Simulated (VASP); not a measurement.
# CuO (Cccm) in VASP: notebook

Aim: see how the results for CuO move with the level of theory and the settings. Levels: LDA+U, PBE, RPBE. Tasks: single point.

Everything below comes from runs of VASP 6.6.1. Logs are shortened: lines on timing, memory, paths and dates and some standing lists are left out, and cuts for length are marked.

**1. The cell of the first run**

Symmetry: Cccm, No. 66, orthorhombic system. Conventional cell: a = 4.032 Å, b = 4.074 Å, c = 5.065 Å, α = 90.00°, β = 90.00°, γ = 90.00°. Within 2.5 Å of Cu (site symmetry 2/m) lie 4 O at 1.91 Å. O (site symmetry 222) has 4 Cu at 1.91 Å and 2 O at 2.53 Å within 2.6 Å.

**2. Single point, LDA+U**

INCAR reads:

```
SYSTEM = CuO
  PREC = Accurate
  ENCUT = 820
  EDIFF = 1E-6
  ISMEAR = -1
  SIGMA = 0.05
  LREAL = .FALSE.
  LASPH = .TRUE.
  NELM = 200
  ALGO = Normal
  ISIF = 2
  LWAVE = .FALSE.
  LCHARG = .FALSE.
  LMAXMIX = 4
  LDAU = .TRUE.
  LDAUTYPE = 2
  LDAUL = 2 -1
  LDAUU = 4.5 0
  LDAUJ = 0 0
  LDAUPRINT = 1
  NBANDS = 33
  GGA_COMPAT = .FALSE.
```

KPOINTS reads:

```
Automatic mesh
0
G
  9 9 5
  0 0 0
```

POSCAR reads:

```
CuO
1.0
    2.0157993882     -2.0370247703      0.0000000000
    2.0157993882      2.0370247703      0.0000000000
    0.0000000000      0.0000000000      5.0649573858
Cu O
2 2
Direct
    0.5000000000      0.0000000000      0.0000000000
    0.0000000000      0.5000000000      0.5000000000
    0.5000000000      0.5000000000      0.2500000000
    0.5000000000      0.5000000000      0.7500000000
```

Potentials or basis: VASP PAW LDA potentials, release 64 (Cu_sv_GW, O).

The run is started by

```sh
cat potpaw_LDA.64/Cu_sv_GW/POTCAR potpaw_LDA.64/O/POTCAR > POTCAR
mpirun -np 1 vasp_std > vasp.out
```

OUTCAR:

```text
SYSTEM = CuO
   PREC = Accurate
   ENCUT = 820
   EDIFF = 1E-6
   ISMEAR = -1
   LREAL = .FALSE.
   LASPH = .TRUE.
   NELM = 200
   ISIF = 2

 ion  position               nearest neighbor table
   1  0.500  0.000  0.000-   3 1.91   4 1.91   3 1.91   4 1.91
   2  0.000  0.500  0.500-   3 1.91   4 1.91   3 1.91   4 1.91
   3  0.500  0.500  0.250-   1 1.91   2 1.91   1 1.91   2 1.91
   4  0.500  0.500  0.750-   1 1.91   2 1.91   1 1.91   2 1.91

  LATTYP: Found a base centered orthorhombic cell.
 ALAT       =     4.0315987764
 B/A-ratio  =     1.0105295111
 C/A-ratio  =     1.2563148435

  Lattice vectors:

 A1 = (   2.0157993882,  -2.0370247703,   0.0000000000)
 A2 = (   2.0157993882,   2.0370247703,   0.0000000000)
 A3 = (   0.0000000000,   0.0000000000,   5.0649573858)

Analysis of symmetry for initial positions (statically):
=====================================================================
 Subroutine PRICEL returns:
 Original cell was already a primitive cell.

 Routine SETGRP: Setting up the symmetry group for a
 base centered orthorhombic supercell.

 Subroutine GETGRP returns: Found  8 space group operations
 (whereof  4 operations were pure point group operations)
 out of a pool of  8 trial point group operations.

The static configuration has the point symmetry C_2h.
 The point group associated with its full space group is D_2h.

Analysis of symmetry for dynamics (positions and initial velocities):
=====================================================================
 Subroutine PRICEL returns:
 Original cell was already a primitive cell.

 Routine SETGRP: Setting up the symmetry group for a
 base centered orthorhombic supercell.

 Subroutine GETGRP returns: Found  8 space group operations
 (whereof  4 operations were pure point group operations)
 out of a pool of  8 trial point group operations.

The dynamic configuration has the point symmetry C_2h.
 The point group associated with its full space group is D_2h.

 Subroutine INISYM returns: Found  8 space group operations
[... 174 lines left out ...]

atom =   2  type =  1  l = 2

 onsite density matrix

spin component  1

  0.9140  0.0000  0.0175  0.0000 -0.0001
  0.0000  0.8467  0.0000  0.0912  0.0000
  0.0175  0.0000  0.9430  0.0000  0.0001
  0.0000  0.0912  0.0000  0.8485  0.0000
 -0.0001  0.0000  0.0001  0.0000  0.9384

spin component  2

  0.9140  0.0000  0.0175  0.0000 -0.0001
  0.0000  0.8467  0.0000  0.0912  0.0000
  0.0175  0.0000  0.9430  0.0000  0.0001
  0.0000  0.0912  0.0000  0.8485  0.0000
 -0.0001  0.0000  0.0001  0.0000  0.9384

 occupancies and eigenvectors

  o =  0.7564  v = -0.0000  0.7106  0.0000 -0.7036  0.0000  0.0000  0.0000  0.0000  0.0000  0.0000      0.0000  0.0000  0.0000  0.0000  0.0000  0.0000  0.0000  0.0000  0.0000  0.0000
  o =  0.7564  v =  0.0000  0.0000  0.0000  0.0000  0.0000 -0.0000  0.7106  0.0000 -0.7036  0.0000      0.0000  0.0000  0.0000  0.0000  0.0000  0.0000  0.0000  0.0000  0.0000  0.0000
  o =  0.9058  v =  0.9053 -0.0000 -0.4247 -0.0000  0.0031  0.0000  0.0000  0.0000  0.0000  0.0000      0.0000  0.0000  0.0000  0.0000  0.0000  0.0000  0.0000  0.0000  0.0000  0.0000
  o =  0.9058  v =  0.0000  0.0000  0.0000  0.0000  0.0000  0.9053 -0.0000 -0.4247 -0.0000  0.0031      0.0000  0.0000  0.0000  0.0000  0.0000  0.0000  0.0000  0.0000  0.0000  0.0000
  o =  0.9384  v =  0.0035 -0.0000  0.0001 -0.0000 -1.0000  0.0000  0.0000  0.0000  0.0000  0.0000      0.0000  0.0000  0.0000  0.0000  0.0000  0.0000  0.0000  0.0000  0.0000  0.0000
  o =  0.9384  v =  0.0000  0.0000  0.0000  0.0000  0.0000  0.0035 -0.0000  0.0001 -0.0000 -1.0000      0.0000  0.0000  0.0000  0.0000  0.0000  0.0000  0.0000  0.0000  0.0000  0.0000
  o =  0.9388  v = -0.0000 -0.7036 -0.0000 -0.7106  0.0000  0.0000  0.0000  0.0000  0.0000  0.0000      0.0000  0.0000  0.0000  0.0000  0.0000  0.0000  0.0000  0.0000  0.0000  0.0000
  o =  0.9388  v =  0.0000  0.0000  0.0000  0.0000  0.0000 -0.0000 -0.7036 -0.0000 -0.7106  0.0000      0.0000  0.0000  0.0000  0.0000  0.0000  0.0000  0.0000  0.0000  0.0000  0.0000
  o =  0.9512  v =  0.0000  0.0000  0.0000  0.0000  0.0000 -0.4247  0.0000 -0.9053  0.0000 -0.0015      0.0000  0.0000  0.0000  0.0000  0.0000  0.0000  0.0000  0.0000  0.0000  0.0000
  o =  0.9512  v = -0.4247  0.0000 -0.9053  0.0000 -0.0015  0.0000  0.0000  0.0000  0.0000  0.0000      0.0000  0.0000  0.0000  0.0000  0.0000  0.0000  0.0000  0.0000  0.0000  0.0000

 number of electron      50.0000011 magnetization

 Free energy of the ion-electron system (eV)
  ---------------------------------------------------
  ext. energy  EPLUGINS =         0.00000000
  ---------------------------------------------------
  free energy    TOTEN  =       -19.59760548 eV

  energy without entropy =      -19.57883891  energy(sigma->0) =      -19.58822220

 E-fermi :   5.0248     XC(G=0): -12.5606

 val. band max:        4.9921893254   @ k =   0.4444   0.3333   0.4000
 cond. band min:       5.0258003224   @ k =  -0.4444   0.4444   0.4000
 fundamental gap:      0.0336109970
 Fermi energy:         5.0248305771

 k-point     1 :       0.0000    0.0000    0.0000
  band No.  band energies     occupation
      1    -105.6473      2.00000
      2    -105.6467      2.00000
      3     -63.7665      2.00000
      4     -63.7664      2.00000
      5     -63.7399      2.00000
      6     -63.7321      2.00000
[... 853 lines left out ...]
     32      16.7123      0.00000
     33      17.4798      0.00000

 [... further k-points ...]
[... 5 lines left out ...]
  --------------------------------------------------------------------------------------
  -------------------------------------------------------------------------------------
  Total       -0.6985398     -0.7260919     -0.8256406     -0.0000000      0.0000000      0.0000000
  in kB      -26.9061979    -27.9674418    -31.8018381     -0.0000000      0.0000000      0.0000000
  external PRESSURE =     -28.8918259 kB  Pullay stress =       0.0000000 kB

 VOLUME and BASIS-vectors are now :
 -----------------------------------------------------------------------------
  energy-cutoff  :      820.00
  volume of cell :       41.60
      direct lattice vectors                 reciprocal lattice vectors
     2.015799388 -2.037024770  0.000000000     0.248040555 -0.245456024  0.000000000
     2.015799388  2.037024770  0.000000000     0.248040555  0.245456024  0.000000000
     0.000000000  0.000000000  5.064957386     0.000000000  0.000000000  0.197435027

 POSITION                                       TOTAL-FORCE (eV/Angst)
 -----------------------------------------------------------------------------------
      1.00790     -1.01851      0.00000         0.000000     -0.000000     -0.000000
      1.00790      1.01851      2.53248         0.000000     -0.000000     -0.000000
      2.01580      0.00000      1.26624         0.000000      0.000000     -0.000000
      2.01580      0.00000      3.79872         0.000000     -0.000000      0.000000
 -----------------------------------------------------------------------------------
    total drift:                                0.000000      0.000000     -0.000000

  FREE ENERGIE OF THE ION-ELECTRON SYSTEM (eV)
  ---------------------------------------------------
  free  energy   TOTEN  =       -19.5976054767 eV

  energy  without entropy=      -19.5788389140  energy(sigma->0) =      -19.58822220
```

OSZICAR:

```text
N       E                     dE             d eps       ncg     rms          rms(c)
DAV:   1     0.106164475141E+04    0.10616E+04   -0.40619E+04  7770   0.609E+03
DAV:   2     0.850959516998E+02   -0.97655E+03   -0.93779E+03  8311   0.138E+03
DAV:   3    -0.186616866214E+02   -0.10376E+03   -0.10154E+03  9428   0.505E+02
DAV:   4    -0.232221398475E+02   -0.45605E+01   -0.45395E+01  7975   0.122E+02
DAV:   5    -0.234117710161E+02   -0.18963E+00   -0.18953E+00  8652   0.224E+01    0.142E+01
DAV:   6    -0.218059799864E+02    0.16058E+01   -0.25647E+01  8708   0.276E+02    0.119E+01
DAV:   7    -0.195816202131E+02    0.22244E+01   -0.91433E+00  7940   0.223E+02    0.361E+00
DAV:   8    -0.196107005132E+02   -0.29080E-01   -0.81402E-01  9596   0.170E+01    0.195E+00
DAV:   9    -0.195993006508E+02    0.11400E-01   -0.46538E-02  9180   0.138E+01    0.397E-01
DAV:  10    -0.195975815395E+02    0.17191E-02   -0.88359E-03  9100   0.595E+00    0.855E-02
DAV:  11    -0.195976346106E+02   -0.53071E-04   -0.71920E-04  9132   0.973E-01    0.522E-02
DAV:  12    -0.195976063560E+02    0.28255E-04   -0.15118E-04  8428   0.230E-01    0.803E-03
DAV:  13    -0.195976054767E+02    0.87927E-06   -0.64667E-06  6012   0.579E-02
   1 F= -.19597605E+02 E0= -.19588222E+02  d E =-.187666E-01
```

It took 3.4 min on 1 thread of Intel Xeon Platinum 8259CL at 2.50GHz (Skylake/Cascade Lake), shared host; peak memory 0.31 GiB.

What came out:

```yaml
Free_energy: -19.5976 eV
Pressure: -2.9 GPa
Band_gap_on_the_k_mesh: zero (bands 25 and 26 overlap by 1.04 eV)
```

Stress tensor (GPa, compression positive):
```
-2.69  0.00  0.00
 0.00 -2.80  0.00
 0.00  0.00 -3.18
```

Eigenvalues of the final occupation matrices:
```
    site  spin  trace               eigenvalues
site 1 d     1   4.49  0.76 0.91 0.94 0.94 0.95
site 1 d     2   4.49  0.76 0.91 0.94 0.94 0.95
site 2 d     1   4.49  0.76 0.91 0.94 0.94 0.95
site 2 d     2   4.49  0.76 0.91 0.94 0.94 0.95
```

Caveat: U without spin polarisation on a metal has little footing.

**3. Single point, PBE**

This run uses another cell than the first one, of 10.82 Å³/atom.

INCAR reads:

```
SYSTEM = CuO
PREC = Accurate
ENCUT = 1340
EDIFF = 1E-6
ISMEAR = -1
SIGMA = 0.05
LREAL = .False.
LASPH = .True.
NELM = 120
ALGO = Normal
ISIF = 2
LWAVE = .False.
LCHARG = .False.
GGA = PE
NBANDS = 33
GGA_COMPAT = .False.
```

KPOINTS reads:

```
regular mesh
0
Gamma
  9 9 5
  0 0 0
```

POSCAR reads:

```
CuO
1.0
    2.0467957453     -2.0586016844      0.0000000000
    2.0467957453      2.0586016844      0.0000000000
    0.0000000000      0.0000000000      5.1373504641
Cu O
2 2
Direct
    0.5000000000      0.0000000000      0.0000000000
    0.0000000000      0.5000000000      0.5000000000
    0.5000000000      0.5000000000      0.2500000000
    0.5000000000      0.5000000000      0.7500000000
```

Potentials or basis: VASP PAW PBE potentials, release 64 (Cu_sv_GW, O_h).

The run is started by

```sh
cat potpaw_PBE.64/Cu_sv_GW/POTCAR potpaw_PBE.64/O_h/POTCAR > POTCAR
mpirun -np 1 vasp_std > vasp.out
```

It took 5.3 min on 1 thread of Intel Xeon Platinum 8488C (Sapphire Rapids), shared host; peak memory 0.57 GiB.

The run converged. Its results:

```
Free energy            : -19.8961 eV
Pressure               : 4.9 GPa
Band gap on the k mesh : zero (bands 25 and 26 overlap by 0.94 eV)
```

Stress tensor (GPa, compression positive):
```
4.87 0.00 0.00
0.00 4.82 0.00
0.00 0.00 4.91
```

Levels at points of the mesh, in eV from the Fermi level:
| k point | band 21 | band 22 | band 23 | band 24 | band 25 | band 26 | band 27 | band 28 | band 29 | band 30 |
| --- | --- | --- | --- | --- | --- | --- | --- | --- | --- | --- |
| (0.00, 0.00, 0.00) | -2.45 | -2.42 | -2.33 | -1.98 | 0.69 | 0.70 | 1.45 | 6.10 | 7.34 | 13.40 |

Caveat: the cell stands under pressure; semilocal functionals often make such compounds metallic where correlation or magnetic order opens a gap, which also shifts bond lengths. With open d or f shells a metallic result of PBE can be an artefact of self-interaction; +U or a hybrid may open a gap.

[end of part 1 of 2]

The gap in the log of VASP goes by the Fermi energy; the results here count the filled bands.